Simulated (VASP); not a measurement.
# I (C2/m) in VASP: a series of runs

I is run at these levels: PBEsol; tasks: single point.

Program: VASP 6.6.1. These are calculated values, not measurements. Logs are shortened: lines on timing, memory, paths and dates and some standing lists are left out, and cuts for length are marked.

### 1 The cell of the first run

Symmetry: C2/m, No. 12, monoclinic system. Conventional cell: a = 5.077 Å, b = 7.413 Å, c = 2.880 Å, α = 90.00°, β = 124.24°, γ = 90.00°. Within 3.8 Å of I (site symmetry 2/m) lie 2 I at 2.88 Å.

### 2 Single point, PBEsol

Contents of INCAR:

```
SYSTEM = I
PREC = Accurate
ENCUT = 500
EDIFF = 1E-6
ISMEAR = -1
SIGMA = 0.15
LREAL = .FALSE.
LASPH = .TRUE.
NELM = 120
ALGO = Normal
ISIF = 2
LWAVE = .FALSE.
LCHARG = .TRUE.
GGA = PS
LELF = .TRUE.
LVHAR = .TRUE.
NBANDS = 10
GGA_COMPAT = .FALSE.
```

Contents of KPOINTS:

```
Automatic mesh
0
G
  8 8 11
  0 0 0
```

Contents of POSCAR:

```
I
1.0
    2.5383470000     -3.7066250000      0.0000000000
    2.5383470000      3.7066250000      0.0000000000
   -1.6208750000      0.0000000000      2.3810980000
I
1
Direct
    0.5000000000      0.5000000000      0.5000000000
```

Potentials or basis: VASP PAW PBE potentials, release 64 (I).

Command:

```
cat potpaw_PBE.64/I/POTCAR > POTCAR
mpirun -np 1 vasp_std > vasp.out
```

OUTCAR:

```text
SYSTEM = I
   PREC = Accurate
   ENCUT = 500
   EDIFF = 1E-6
   ISMEAR = -1
   LREAL = .FALSE.
   LASPH = .TRUE.
   NELM = 120
   ISIF = 2
   GGA = PS

 ion  position               nearest neighbor table
   1  0.500  0.500  0.500-

  LATTYP: Found a base centered monoclinic cell.
 ALAT       =     5.0766940000
 B/A-ratio  =     1.4602514944
 C/A-ratio  =     0.5673825625
 COS(beta)  =    -0.5627202612

  Lattice vectors:

 A1 = (   2.5383470000,  -3.7066250000,   0.0000000000)
 A2 = (   2.5383470000,   3.7066250000,   0.0000000000)
 A3 = (  -1.6208750000,   0.0000000000,   2.3810980000)

Analysis of symmetry for initial positions (statically):
=====================================================================
 Subroutine PRICEL returns:
 Original cell was already a primitive cell.

 Routine SETGRP: Setting up the symmetry group for a
 base centered monoclinic supercell.

 Subroutine GETGRP returns: Found  4 space group operations
 (whereof  4 operations were pure point group operations)
 out of a pool of  4 trial point group operations.

The static configuration has the point symmetry C_2h.

Analysis of symmetry for dynamics (positions and initial velocities):
=====================================================================
 Subroutine PRICEL returns:
 Original cell was already a primitive cell.

 Routine SETGRP: Setting up the symmetry group for a
 base centered monoclinic supercell.

 Subroutine GETGRP returns: Found  4 space group operations
 (whereof  4 operations were pure point group operations)
 out of a pool of  4 trial point group operations.

The dynamic configuration has the point symmetry C_2h.

 Subroutine INISYM returns: Found  4 space group operations
 (whereof  4 operations are pure point group operations),
 and found     1 'primitive' translations

----------------------------------------------------------------------------------------

                                     Primitive cell

  volume of cell :      44.8061

  direct lattice vectors                    reciprocal lattice vectors
     2.538347000 -3.706625000  0.000000000     0.196978585 -0.134893603  0.134088418
     2.538347000  3.706625000  0.000000000     0.196978585  0.134893603  0.134088418
    -1.620875000  0.000000000  2.381098000     0.000000000  0.000000000  0.419974314

  length of vectors
     4.492468629  4.492468629  2.880427651     0.273818463  0.273818463  0.419974314

  position of ions in fractional coordinates (direct lattice)
     0.500000000  0.500000000  0.500000000

  ion indices of the primitive-cell ions
   primitive index   ion index
                 1           1

----------------------------------------------------------------------------------------

 KPOINTS: Automatic mesh

Automatic generation of k-mesh.
 Grid dimensions read from file:
 generate k-points for:    8    8   11

 Generating k-lattice:

  Cartesian coordinates                     Fractional coordinates (reciprocal lattice)
     0.024622323 -0.016861700  0.016761052     0.125000000  0.000000000  0.000000000
     0.024622323  0.016861700  0.016761052     0.000000000  0.125000000  0.000000000
     0.000000000  0.000000000  0.038179483     0.000000000  0.000000000  0.090909091

  Length of vectors
     0.034227308  0.034227308  0.038179483

  Shift w.r.t. Gamma in fractional coordinates (k-lattice)
     0.000000000  0.000000000  0.000000000

 Subroutine IBZKPT returns following result:
 ===========================================

 Found    201 irreducible k-points:

 Following reciprocal coordinates:
            Coordinates               Weight
  0.000000  0.000000  0.000000      1.000000
  0.125000 -0.000000  0.000000      4.000000
  0.250000 -0.000000  0.000000      4.000000
  0.375000  0.000000 -0.000000      4.000000
  0.500000 -0.000000  0.000000      2.000000
  0.125000  0.125000  0.000000      2.000000
[... 16 lines left out ...]
  0.125000 -0.000000  0.090909      4.000000
  0.250000 -0.000000  0.090909      4.000000
 [... further k-points ...]
   k-points           NKPTS =    201   k-points in BZ     NKDIM =    201   number of bands    NBANDS=     10
   number of dos      NEDOS =    301   number of ions     NIONS =      1
   total plane-waves  NPLWV =  31104
   dimension x,y,z NGX =    36 NGY =   36 NGZ =   24
   dimension x,y,z NGXF=    72 NGYF=   72 NGZF=   48
   ions per type =               1
   NGX,Y,Z   is equivalent  to a cutoff of  13.32, 13.32, 13.85 a.u.
   NGXF,Y,Z  is equivalent  to a cutoff of  26.64, 26.64, 27.70 a.u.
 SYSTEM =  I
   PREC   = accura    normal or accurate (medium, high low for compatibility)
   ISTART =      0    job   : 0-new  1-cont  2-samecut
   ICHARG =      2    charge: 1-file 2-atom 10-const
   ISPIN  =      1    spin polarized calculation?
   LNONCOLLINEAR =      F non collinear calculations
   LSORBIT =      F    spin-orbit coupling
   LASPH  =      T    aspherical Exc in radial PAW
   ENCUT  =  500.0 eV  36.75 Ry    6.06 a.u.   8.19  8.19  5.25*2*pi/ulx,y,z
   NELM   =    120;   NELMIN=  2; NELMDL= -5     # of ELM steps
   EDIFF  = 0.1E-05   stopping-criterion for ELM
   LREAL  =      F    real-space projection
   EDIFFG = 0.1E-04   stopping-criterion for IOM
   NSW    =      0    number of steps for IOM
   IBRION =     -1    ionic relax: 0-MD 1-quasi-New 2-CG
   NFREE  =      0    steps in history (QN), initial steepest desc. (CG)
   ISIF   =      2    stress and relaxation
   ISYM   =      2    0-nonsym 1-usesym 2-fastsym
   POTIM  = 0.5000    time-step for ionic-motion
   TEBEG  =    0.0;   TEEND  =   0.0 temperature during run
   PSTRESS=    0.0 pullay stress
   NELECT =       7.0000    total number of electrons
   NUPDOWN=      -1.0000    fix difference up-down
   EMIN   =  10.00;   EMAX   =-10.00  energy-range for DOS
   EFERMI =   0.00;   METHOD = LEGACY
   ISMEAR =    -1;   SIGMA  =   0.15  broadening in eV -4-tet -1-fermi 0-gaus
   EFERMI_NEDOS =   21; number of points for ismear=-14 and -15
   IALGO  =     38    algorithm
   IMIX   =      4    mixing-type and parameters
     AMIX     =   0.40;   BMIX     =  1.00
     AMIX_MAG =   1.60;   BMIX_MAG =  1.00
  volume/ion in A,a.u.               =      44.81       302.37
  Fermi-wavevector in a.u.,A,eV,Ry     =   0.881716  1.666201 10.577475  0.777422
  Thomas-Fermi vector in A             =   2.002249
   LORBIT       =      0    0 simple, 1 ext, 2 COOP (PROOUT), +10 PAW based schemes
   GGA     = PS    functional components
   LHFCALC =     F    Hartree Fock is set to
   AEXX    =    0.0000 exact exchange contribution
   IVDW    =     0    specifies the selected vdW correction
   LEPSILON=     F    determine dielectric tensor
   LRPA    =     F    only Hartree local field effects (RPA)
 non-spin polarized calculation
  energy-cutoff  :      500.00
  volume of cell :       44.81
 maximum number of plane-waves:      1158
 NGX is ok and might be reduce to    36

 number of electron       7.0000000 magnetization

 Free energy of the ion-electron system (eV)
  ---------------------------------------------------
  ext. energy  EPLUGINS =         0.00000000
  ---------------------------------------------------
  free energy    TOTEN  =        -1.65084734 eV

  energy without entropy =       -1.58383068  energy(sigma->0) =       -1.61733901

 E-fermi :   2.1086     XC(G=0):  -7.9405

 val. band max:        2.0726981949   @ k =  -0.1250  -0.2500   0.3636
 cond. band min:       2.1582858915   @ k =   0.3750   0.3750   0.1818
 fundamental gap:      0.0855876965
 Fermi energy:         2.1085888760

 k-point     1 :       0.0000    0.0000    0.0000
  band No.  band energies     occupation
      1     -11.5350      2.00000
      2       0.4999      1.99996
      3       0.5381      1.99994
      4       6.0407      0.00000
      5       6.2356      0.00000
      6       9.8306      0.00000
      7      10.1302      0.00000
      8      12.6032      0.00000
      9      12.7555      0.00000
     10      17.7867      0.00000

 k-point     2 :       0.1250   -0.0000    0.0000
  band No.  band energies     occupation
      1     -11.4958      2.00000
      2       0.1211      2.00000
      3       0.4291      1.99997
      4       6.0428      0.00000
      5       6.8078      0.00000
      6       9.4289      0.00000
      7      10.3003      0.00000
      8      12.7544      0.00000
      9      13.8191      0.00000
     10      17.9435      0.00000

 k-point     3 :       0.2500   -0.0000    0.0000
  band No.  band energies     occupation
      1     -11.3979      2.00000
      2      -0.6728      2.00000
      3       0.2485      1.99999
      4       6.0482      0.00000
      5       7.4724      0.00000
      6       9.4365      0.00000
      7      11.4026      0.00000
      8      12.7566      0.00000
      9      16.1917      0.00000
     10      18.1716      0.00000

 k-point     4 :       0.3750    0.0000   -0.0000
  band No.  band energies     occupation
      1     -11.2952      2.00000
      2      -1.3194      2.00000
      3       0.0823      2.00000
      4       6.0538      0.00000
      5       7.1945      0.00000
      6      11.0729      0.00000
      7      12.7465      0.00000
      8      13.0792      0.00000
      9      17.5527      0.00000
     10      18.0026      0.00000
[... 222 lines left out ...]
 k-point    22 :       0.0000    0.0000    0.0909
  band No.  band energies     occupation
      1     -11.3823      2.00000
      2       0.4816      1.99996
      3       0.5902      1.99992
      4       4.7791      0.00000
      5       6.6230      0.00000
      6       9.9187      0.00000
      7      10.1310      0.00000
      8      13.3115      0.00000
      9      14.1997      0.00000
     10      15.1714      0.00000

 k-point    23 :       0.1250   -0.0000    0.0909
  band No.  band energies     occupation
      1     -11.3063      2.00000
      2      -0.2066      2.00000
      3       0.4488      1.99997
      4       4.7943      0.00000
      5       7.5021      0.00000
      6       9.2459      0.00000
      7      11.0070      0.00000
      8      14.1979      0.00000
      9      15.2410      0.00000
     10      15.4741      0.00000

 k-point    24 :       0.2500   -0.0000    0.0909
  band No.  band energies     occupation
      1     -11.1990      2.00000
      2      -0.9434      2.00000
      3       0.2553      1.99999
      4       4.8003      0.00000
      5       7.5583      0.00000
      6      10.2074      0.00000
      7      12.5189      0.00000
      8      14.1408      0.00000
      9      15.3780      0.00000
     10      16.3355      0.00000

 [... further k-points ...]

------------------------ aborting loop because EDIFF is reached ----------------------------------------

  FORCE on cell =-STRESS in cart. coord.  units (eV):
  Direction    XX          YY          ZZ          XY          YZ          ZX
  --------------------------------------------------------------------------------------
  -------------------------------------------------------------------------------------
  Total       -0.0379518     -0.0901479      0.1470024      0.0000000      0.0000000     -0.2379734
  in kB       -1.3570813     -3.2235108      5.2565173      0.0000000      0.0000000     -8.5094617
  external PRESSURE =       0.2253084 kB  Pullay stress =       0.0000000 kB

 VOLUME and BASIS-vectors are now :
 -----------------------------------------------------------------------------
  energy-cutoff  :      500.00
  volume of cell :       44.81
      direct lattice vectors                 reciprocal lattice vectors
     2.538347000 -3.706625000  0.000000000     0.196978585 -0.134893603  0.134088418
     2.538347000  3.706625000  0.000000000     0.196978585  0.134893603  0.134088418
    -1.620875000  0.000000000  2.381098000     0.000000000  0.000000000  0.419974314

 POSITION                                       TOTAL-FORCE (eV/Angst)
 -----------------------------------------------------------------------------------
      1.72791      0.00000      1.19055        -0.000000      0.000000      0.000000
 -----------------------------------------------------------------------------------
    total drift:                                0.000000      0.000000      0.000000

  FREE ENERGIE OF THE ION-ELECTRON SYSTEM (eV)
  ---------------------------------------------------
  free  energy   TOTEN  =        -1.6508473394 eV

  energy  without entropy=       -1.5838306778  energy(sigma->0) =       -1.61733901
```

Run time: 45 s. Hardware: 1 thread of Intel Xeon 8481C, shared host; peak memory 0.23 GiB.

What came out:

```yaml
Free_energy: -1.6508 eV
Pressure: 0.0 GPa
Band_gap_on_the_k_mesh: zero (an odd number of electrons rules out a gap without spin polarisation)
```

Levels at points of the mesh, in eV from the Fermi level:
| k point | band 1 | band 2 | band 3 | band 4 | band 5 | band 6 | band 7 | band 8 |
| --- | --- | --- | --- | --- | --- | --- | --- | --- |
| (0.00, 0.00, 0.00) | -13.64 | -1.61 | -1.57 | 3.93 | 4.13 | 7.72 | 8.02 | 10.49 |
| (0.50, 0.00, 0.00) | -13.36 | -3.67 | -2.09 | 3.95 | 4.92 | 10.36 | 10.41 | 12.64 |
| (0.50, 0.50, 0.00) | -13.39 | -3.61 | -2.01 | 3.74 | 4.96 | 9.79 | 10.31 | 12.58 |

Caveat: the PAW data sets were made with another functional, which shifts forces and pressure a little; spin-orbit coupling is left out, which moves the levels of the heavy elements; an odd number of electrons without spin polarisation forces a metal; a magnetic or distorted state may lie lower.

(Continued in part 2 of 2.)

The gap in the log of VASP goes by the Fermi energy; the results here count the filled bands.